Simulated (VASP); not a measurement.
Runs of VASP 6.6.1 on Rh. The structure is that of space group Fm-3m (No. 225), or close to it. The cells are those of the table. 

```csv
spin,cell,cutoff (eV),smearing,gap on the mesh (eV),pressure (GPa),moment (μB)
off,"a = 2.583 Å, angles 60.0°, 1 atom",500,fermi-dirac 0.1 eV,none,33.7,-
"collinear, ferromagnetic start","a = 2.723 Å, angles 60.0°, 1 atom",520,fermi-dirac 0.05 eV,none,-19.5,0.00
"collinear, ferromagnetic start","a = 2.757 Å, angles 60.0°, 1 atom",520,fermi-dirac 0.05 eV,none,-26.3,0.00
off,"a = 2.724 Å, angles 60.0°, 1 atom",500,fermi-dirac 0.1 eV,none,(a),-
```

Alike in all rows: task single point; level LDA; potentials or basis VASP PAW LDA potentials, release 64 (Rh_pv); k mesh 24 × 24 × 24.

Fill in the values left out.

(a) -19.2.

Caveats: the cell stands under tension (at least some runs); the cell stands under pressure (at least some runs).

A k mesh can miss the band edges, and the runs leave out spin-orbit coupling on Rh.

A gap of «none» marks levels without a gap at the run's occupations.

Time and hardware: 4 timed runs behind this (LDA single point) took 40 s to 1.7 min of wall time each, on one MPI rank of Intel Xeon 8481C or Intel Xeon Platinum 8488C (Sapphire Rapids). Launch command: `mpirun -np 1 vasp_std > vasp.out`. The hosts were shared with other jobs.
